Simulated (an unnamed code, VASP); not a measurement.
## Two plane-wave programs on GaN

Contents of POSCAR:

```
GaN
1.0
    0.0000000000      2.6014764210      1.6909596737
    2.6014764210      0.0000000000      1.6909596737
    2.6014764210      2.6014764210      0.0000000000
Ga N
1 1
Direct
    0.0000000000      0.0000000000      0.0000000000
    0.7500000000      0.7500000000      0.7500000000
```

Contents of INCAR.step1:

```
SYSTEM = GaN
PREC = Accurate
ENCUT = 520
ISMEAR = 0
SIGMA = 0.05
LREAL = .False.
LASPH = .True.
NELM = 100
NBANDS = 16
GGA = PE
ALGO = Normal
EDIFF = 1E-4
LWAVE = .True.
LCHARG = .False.
```

INCAR.step2

```
SYSTEM = GaN
PREC = Accurate
ENCUT = 520
EDIFF = 1E-7
ISMEAR = 0
SIGMA = 0.05
LREAL = .False.
LASPH = .True.
NELM = 100
ALGO = Normal
ISIF = 2
LWAVE = .False.
LCHARG = .False.
METAGGA = R2SCAN
LMIXTAU = .True.
NBANDS = 16
ISTART = 1
```

The input KPOINTS:

```
Automatic mesh
0
Gamma
  12 12 12
  0 0 0
```

Input for the unnamed code:

```yaml
crystal:
  lattice:
    - [0.0, 2.601476421, 1.6909596737]
    - [2.601476421, 0.0, 1.6909596737]
    - [2.601476421, 2.601476421, 0.0]
  atoms:
    - { symbol: Ga, position: [0.0, 0.0, 0.0] }
    - { symbol: "N", position: [0.75, 0.75, 0.75] }
basis:
  ecutwfc: 500
kpoints:
  mp_grid: { grid: [12, 12, 12] }
hamiltonian:
  xc: r2scan
scf:
  occupations: { method: gaussian, width: 0.05 }
output:
  forces: true
  stress: true
  eigenvalues: true
```

Alike in both runs: task single point; functional r2SCAN; k mesh 12 × 12 × 12; occupations gaussian, width 0.05 eV; no spin polarisation.

|  | VASP | unnamed code |
| --- | --- | --- |
| version | VASP 6.6.1 | unnamed code |
| potentials or method | VASP PAW PBE potentials, release 64 (Ga_d, N) | scalar-relativistic, plane waves, PAW |
| plane-wave cutoff (eV) | 520 | 500 |
| valence electrons in the cell | 18 | 18 |

```csv
,VASP,unnamed code,unnamed code less VASP
gap on the k mesh at the Fermi level (eV),0.75,0.75,0.000
least direct gap on the mesh (eV),0.75,0.75,0.000
pressure (GPa),-11.9,-12.8,-0.88
"traceless stress, the component that is largest in VASP (GPa)",23.84,24.23,+0.388
```

VASP's potentials were made for PBE, not for r2SCAN. With one functional, cell and mesh, what is left measures potentials, basis and numerics.

Time and hardware:

- unnamed code: 6.9 s of wall time on 1 thread of an Intel Xeon Platinum 8488C (Sapphire Rapids), started by `dft run input.yaml --threads 1 --pin off --max-ram 2560MiB --backend cpu --events-out ev --progress --plain --runs-dir out`.

Each time is that of a single run on a host shared with other jobs, which can slow it. A time includes anything else that the run computed. The unnamed code was a development build. These times show the scale of the cost.
